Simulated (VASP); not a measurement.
Here is a VASP 6.6.1 calculation.

INCAR

```
  PREC = Accurate
  ENCUT = 520
  EDIFF = 1E-6
  ISMEAR = 0
  SIGMA = 0.1
  LREAL = F
  LASPH = T
  NELM = 80
  ALGO = Normal
  ISIF = 2
  LWAVE = F
  LCHARG = F
  GGA = PE
  NBANDS = 18
```

Contents of KPOINTS:

```
Automatic mesh
0
Gamma
  18 18 22
```

Contents of POSCAR:

```
MoF
1.0
    3.2627047654      0.0000000000      0.0000000000
    0.0000000000      3.2627047654      0.0000000000
    0.0000000000      0.0000000000      2.4358075706
Mo F
1 1
Direct
    0.0000000000      0.0000000000      0.0000000000
    0.5000000000      0.5000000000      0.5000000000
```

Potentials or basis: VASP PAW PBE potentials, release 64 (Mo_sv, F).

Launch:

```sh
$ cat potpaw_PBE.64/Mo_sv/POTCAR potpaw_PBE.64/F/POTCAR > POTCAR
$ mpirun -np 1 vasp_std > vasp.out
```

(1) What does it give for the pressure?

(2) Predict the band gap on the k mesh.

## Answers

(1) 0.1 GPa.

(2) zero (an odd number of electrons rules out a gap without spin polarisation).

Caveat: an odd number of electrons without spin polarisation forces a metal; a magnetic or distorted state may lie lower.

The PBE single point behind this (2 atoms in its input) needed 50 s on one MPI rank of Intel Xeon 6975P-C (Granite Rapids). The host was shared with other jobs, which can slow a run.
